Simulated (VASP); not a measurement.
# NbH2 (Fm-3m) in VASP: single point with LDA

Aim: the single point of NbH2 with LDA.

Everything below comes from runs of VASP 6.6.1. Logs are shortened: lines on timing, memory, paths and dates and some standing lists are left out, and cuts for length are marked.

## Step 1: The cell of the first run

It takes space group Fm-3m (No. 225, cubic). Conventional cell: a = 4.496 Å, b = 4.496 Å, c = 4.496 Å, α = 90.00°, β = 90.00°, γ = 90.00°. Within 2.6 Å of Nb (site symmetry m-3m) lie 8 H at 1.95 Å. Within 2.6 Å of H (site symmetry -43m) lie 4 Nb at 1.95 Å and 6 H at 2.25 Å.

## Step 2: Single point, LDA

Input file INCAR:

```
SYSTEM = NbH2
PREC = Accurate
ENCUT = 500
EDIFF = 1E-6
ISMEAR = 0
SIGMA = 0.1
LREAL = .False.
LASPH = .True.
NELM = 120
ALGO = Normal
ISIF = 2
LWAVE = .False.
LCHARG = .True.
GGA = CA
LELF = .True.
LVHAR = .True.
NBANDS = 14
GGA_COMPAT = .False.
```

Input file KPOINTS:

```
Automatic mesh
0
Gamma
  16 16 16
  0 0 0
```

Input file POSCAR:

```
NbH2
1.0
    0.0000000000      2.2477719302      2.2477719302
    2.2477719302      0.0000000000      2.2477719302
    2.2477719302      2.2477719302      0.0000000000
Nb H
1 2
Direct
    0.0000000000      0.0000000000      0.0000000000
    0.2500000000      0.2500000000      0.2500000000
    0.7500000000      0.7500000000      0.7500000000
```

Potentials or basis: VASP PAW LDA potentials, release 64 (Nb_sv, H).

Run with:

```bash
$ cat potpaw_LDA.64/Nb_sv/POTCAR potpaw_LDA.64/H/POTCAR > POTCAR
$ mpirun -np 1 vasp_std > vasp.out
```

OUTCAR:

```text
SYSTEM = NbH2
   PREC = Accurate
   ENCUT = 500
   EDIFF = 1E-6
   ISMEAR = 0
   LREAL = .False.
   LASPH = .True.
   NELM = 120
   ISIF = 2
   GGA = CA

 ion  position               nearest neighbor table
   1  0.000  0.000  0.000-   3 1.95   3 1.95   3 1.95   2 1.95   3 1.95   2 1.95   2 1.95   2 1.95

   2  0.250  0.250  0.250-   1 1.95   1 1.95   1 1.95   1 1.95
   3  0.750  0.750  0.750-   1 1.95   1 1.95   1 1.95   1 1.95

  LATTYP: Found a face centered cubic cell.
 ALAT       =     4.4955438604

  Lattice vectors:

 A1 = (   0.0000000000,   2.2477719302,   2.2477719302)
 A2 = (   2.2477719302,   0.0000000000,   2.2477719302)
 A3 = (   2.2477719302,   2.2477719302,   0.0000000000)

Analysis of symmetry for initial positions (statically):
=====================================================================
 Subroutine PRICEL returns:
 Original cell was already a primitive cell.

 Routine SETGRP: Setting up the symmetry group for a
 face centered cubic supercell.

 Subroutine GETGRP returns: Found 48 space group operations
 (whereof 48 operations were pure point group operations)
 out of a pool of 48 trial point group operations.

The static configuration has the point symmetry O_h .

Analysis of symmetry for dynamics (positions and initial velocities):
=====================================================================
 Subroutine PRICEL returns:
 Original cell was already a primitive cell.

 Routine SETGRP: Setting up the symmetry group for a
 face centered cubic supercell.

 Subroutine GETGRP returns: Found 48 space group operations
 (whereof 48 operations were pure point group operations)
 out of a pool of 48 trial point group operations.

The dynamic configuration has the point symmetry O_h .

 Subroutine INISYM returns: Found 48 space group operations
 (whereof 48 operations are pure point group operations),
 and found     1 'primitive' translations

----------------------------------------------------------------------------------------

                                     Primitive cell

  volume of cell :      22.7136

  direct lattice vectors                    reciprocal lattice vectors
     0.000000000  2.247771930  2.247771930    -0.222442497  0.222442497  0.222442497
     2.247771930  0.000000000  2.247771930     0.222442497 -0.222442497  0.222442497
     2.247771930  2.247771930  0.000000000     0.222442497  0.222442497 -0.222442497

  length of vectors
     3.178829549  3.178829549  3.178829549     0.385281706  0.385281706  0.385281706

  position of ions in fractional coordinates (direct lattice)
     0.000000000  0.000000000  0.000000000
     0.250000000  0.250000000  0.250000000
     0.750000000  0.750000000  0.750000000

  ion indices of the primitive-cell ions
   primitive index   ion index
                 1           1
                 2           2
                 3           3

----------------------------------------------------------------------------------------

 KPOINTS: Automatic mesh

Automatic generation of k-mesh.
 Grid dimensions read from file:
 generate k-points for:   16   16   16

 Generating k-lattice:

  Cartesian coordinates                     Fractional coordinates (reciprocal lattice)
    -0.013902656  0.013902656  0.013902656     0.062500000  0.000000000  0.000000000
     0.013902656 -0.013902656  0.013902656     0.000000000  0.062500000  0.000000000
     0.013902656  0.013902656 -0.013902656     0.000000000  0.000000000  0.062500000

  Length of vectors
     0.024080107  0.024080107  0.024080107

  Shift w.r.t. Gamma in fractional coordinates (k-lattice)
     0.000000000  0.000000000  0.000000000

 Subroutine IBZKPT returns following result:
 ===========================================

 Found    145 irreducible k-points:

 Following reciprocal coordinates:
            Coordinates               Weight
  0.000000  0.000000  0.000000      1.000000
  0.062500  0.000000  0.000000      8.000000
  0.125000  0.000000  0.000000      8.000000
  0.187500  0.000000  0.000000      8.000000
  0.250000  0.000000  0.000000      8.000000
  0.312500  0.000000  0.000000      8.000000
[... 16 lines left out ...]
 -0.125000  0.062500  0.000000     24.000000
 -0.062500  0.062500  0.000000     12.000000
 [... further k-points ...]
   k-points           NKPTS =    145   k-points in BZ     NKDIM =    145   number of bands    NBANDS=     14
   number of dos      NEDOS =    301   number of ions     NIONS =      3
   total plane-waves  NPLWV =  13824
   dimension x,y,z NGX =    24 NGY =   24 NGZ =   24
   dimension x,y,z NGXF=    48 NGYF=   48 NGZF=   48
   ions per type =               1   2
   NGX,Y,Z   is equivalent  to a cutoff of  12.55, 12.55, 12.55 a.u.
   NGXF,Y,Z  is equivalent  to a cutoff of  25.10, 25.10, 25.10 a.u.
 SYSTEM =  NbH2
   PREC   = accura    normal or accurate (medium, high low for compatibility)
   ISTART =      0    job   : 0-new  1-cont  2-samecut
   ICHARG =      2    charge: 1-file 2-atom 10-const
   ISPIN  =      1    spin polarized calculation?
   LNONCOLLINEAR =      F non collinear calculations
   LSORBIT =      F    spin-orbit coupling
   LASPH  =      T    aspherical Exc in radial PAW
   ENCUT  =  500.0 eV  36.75 Ry    6.06 a.u.   5.80  5.80  5.80*2*pi/ulx,y,z
   NELM   =    120;   NELMIN=  2; NELMDL= -5     # of ELM steps
   EDIFF  = 0.1E-05   stopping-criterion for ELM
   LREAL  =      F    real-space projection
   EDIFFG = 0.1E-04   stopping-criterion for IOM
   NSW    =      0    number of steps for IOM
   IBRION =     -1    ionic relax: 0-MD 1-quasi-New 2-CG
   NFREE  =      0    steps in history (QN), initial steepest desc. (CG)
   ISIF   =      2    stress and relaxation
   ISYM   =      2    0-nonsym 1-usesym 2-fastsym
   POTIM  = 0.5000    time-step for ionic-motion
   TEBEG  =    0.0;   TEEND  =   0.0 temperature during run
   PSTRESS=    0.0 pullay stress
   NELECT =      15.0000    total number of electrons
   NUPDOWN=      -1.0000    fix difference up-down
   EMIN   =  10.00;   EMAX   =-10.00  energy-range for DOS
   EFERMI =   0.00;   METHOD = LEGACY
   ISMEAR =     0;   SIGMA  =   0.10  broadening in eV -4-tet -1-fermi 0-gaus
   EFERMI_NEDOS =   21; number of points for ismear=-14 and -15
   IALGO  =     38    algorithm
   IMIX   =      4    mixing-type and parameters
     AMIX     =   0.40;   BMIX     =  1.00
     AMIX_MAG =   1.60;   BMIX_MAG =  1.00
  volume/ion in A,a.u.               =       7.57        51.09
  Fermi-wavevector in a.u.,A,eV,Ry     =   1.425639  2.694068 27.653128  2.032448
  Thomas-Fermi vector in A             =   2.546002
   LORBIT       =      0    0 simple, 1 ext, 2 COOP (PROOUT), +10 PAW based schemes
   GGA     = CA    functional components
   LHFCALC =     F    Hartree Fock is set to
   AEXX    =    0.0000 exact exchange contribution
   IVDW    =     0    specifies the selected vdW correction
   LEPSILON=     F    determine dielectric tensor
   LRPA    =     F    only Hartree local field effects (RPA)
 non-spin polarized calculation
 Gauss-broadening in eV      SIGMA  =   0.10
  energy-cutoff  :      500.00
  volume of cell :       22.71
 maximum number of plane-waves:       589
   NGX = 11   NGY = 11   NGZ = 11

 number of electron      14.9999998 magnetization

 Free energy of the ion-electron system (eV)
  ---------------------------------------------------
  ext. energy  EPLUGINS =         0.00000000
  ---------------------------------------------------
  free energy    TOTEN  =       -19.28544920 eV

  energy without entropy =      -19.28129025  energy(sigma->0) =      -19.28336973

 E-fermi :  10.3499     XC(G=0): -12.4597

 val. band max:       10.3320760663   @ k =  -0.2500   0.2500   0.0625
 cond. band min:      10.3566852343   @ k =   0.2500   0.1875   0.0625
 fundamental gap:      0.0246091680
 Fermi energy:        10.3498929800

 k-point     1 :       0.0000    0.0000    0.0000
  band No.  band energies     occupation
      1     -44.6977      2.00000
      2     -20.5937      2.00000
      3     -20.5937      2.00000
      4     -20.5937      2.00000
      5      -0.5187      2.00000
      6       8.8963      2.00000
      7       8.8963      2.00000
      8       8.8963      2.00000
      9       9.2751      2.00000
     10      11.6750      0.00000
     11      11.6750      0.00000
     12      23.0367      0.00000
     13      23.8834      0.00000
     14      23.8834      0.00000

 k-point     2 :       0.0625    0.0000    0.0000
  band No.  band energies     occupation
      1     -44.6937      2.00000
      2     -20.6265      2.00000
      3     -20.5976      2.00000
      4     -20.5976      2.00000
      5      -0.4048      2.00000
      6       7.7955      2.00000
      7       8.9547      2.00000
      8       8.9547      2.00000
      9      10.5168      0.01824
     10      11.6238      0.00000
     11      11.6238      0.00000
     12      21.8817      0.00000
     13      24.1101      0.00000
     14      24.1101      0.00000

 k-point     3 :       0.1250    0.0000    0.0000
  band No.  band energies     occupation
      1     -44.6823      2.00000
      2     -20.7191      2.00000
      3     -20.6087      2.00000
      4     -20.6087      2.00000
      5      -0.0793      2.00000
      6       6.7042      2.00000
      7       9.1068      2.00000
      8       9.1068      2.00000
      9      11.5124      0.00000
     10      11.5124      0.00000
     11      12.0125      0.00000
     12      20.5988      0.00000
     13      24.7606      0.00000
     14      24.7606      0.00000
[... 324 lines left out ...]
 k-point    23 :      -0.1250    0.0625    0.0000
  band No.  band energies     occupation
      1     -44.6739      2.00000
      2     -20.7744      2.00000
      3     -20.6370      2.00000
      4     -20.6083      2.00000
      5       0.1641      2.00000
      6       6.1913      2.00000
      7       9.2203      2.00000
      8       9.2233      2.00000
      9      11.2104      0.00000
     10      11.6807      0.00000
     11      12.8098      0.00000
     12      20.1756      0.00000
     13      24.5267      0.00000
     14      25.5395      0.00000

 k-point    24 :      -0.0625    0.0625    0.0000
  band No.  band energies     occupation
      1     -44.6872      2.00000
      2     -20.6730      2.00000
      3     -20.6149      2.00000
      4     -20.5991      2.00000
      5      -0.2195      2.00000
      6       7.0692      2.00000
      7       9.0405      2.00000
      8       9.0665      2.00000
      9      11.4276      0.00000
     10      11.4591      0.00000
     11      11.6692      0.00000
     12      21.1237      0.00000
     13      24.1137      0.00000
     14      24.6433      0.00000

 [... further k-points ...]

------------------------ aborting loop because EDIFF is reached ----------------------------------------

  FORCE on cell =-STRESS in cart. coord.  units (eV):
  Direction    XX          YY          ZZ          XY          YZ          ZX
  --------------------------------------------------------------------------------------
  -------------------------------------------------------------------------------------
  Total       -0.0365639     -0.0365639     -0.0365639      0.0000000      0.0000000     -0.0000000
  in kB       -2.5791451     -2.5791451     -2.5791451      0.0000000      0.0000000     -0.0000000
  external PRESSURE =      -2.5791451 kB  Pullay stress =       0.0000000 kB

 VOLUME and BASIS-vectors are now :
 -----------------------------------------------------------------------------
  energy-cutoff  :      500.00
  volume of cell :       22.71
      direct lattice vectors                 reciprocal lattice vectors
     0.000000000  2.247771930  2.247771930    -0.222442497  0.222442497  0.222442497
     2.247771930  0.000000000  2.247771930     0.222442497 -0.222442497  0.222442497
     2.247771930  2.247771930  0.000000000     0.222442497  0.222442497 -0.222442497

 POSITION                                       TOTAL-FORCE (eV/Angst)
 -----------------------------------------------------------------------------------
      0.00000      0.00000      0.00000         0.000000      0.000000      0.000000
      1.12389      1.12389      1.12389         0.000000     -0.000000     -0.000000
      3.37166      3.37166      3.37166        -0.000000     -0.000000     -0.000000
 -----------------------------------------------------------------------------------
    total drift:                               -0.000000      0.000000      0.000000

  FREE ENERGIE OF THE ION-ELECTRON SYSTEM (eV)
  ---------------------------------------------------
  free  energy   TOTEN  =       -19.2854492025 eV

  energy  without entropy=      -19.2812902541  energy(sigma->0) =      -19.28336973
```

Wall time 32 s (1 thread of Intel Xeon 8481C, shared host); peak memory 0.16 GiB.

What came out:

```
Free energy            : -19.2854 eV
Pressure               : -0.3 GPa
Band gap on the k mesh : zero (an odd number of electrons rules out a gap without spin polarisation)
```

Caveat: an odd number of electrons without spin polarisation forces a metal; a magnetic or distorted state may lie lower.

The gap in the log of VASP goes by the Fermi energy; the results here count the filled bands.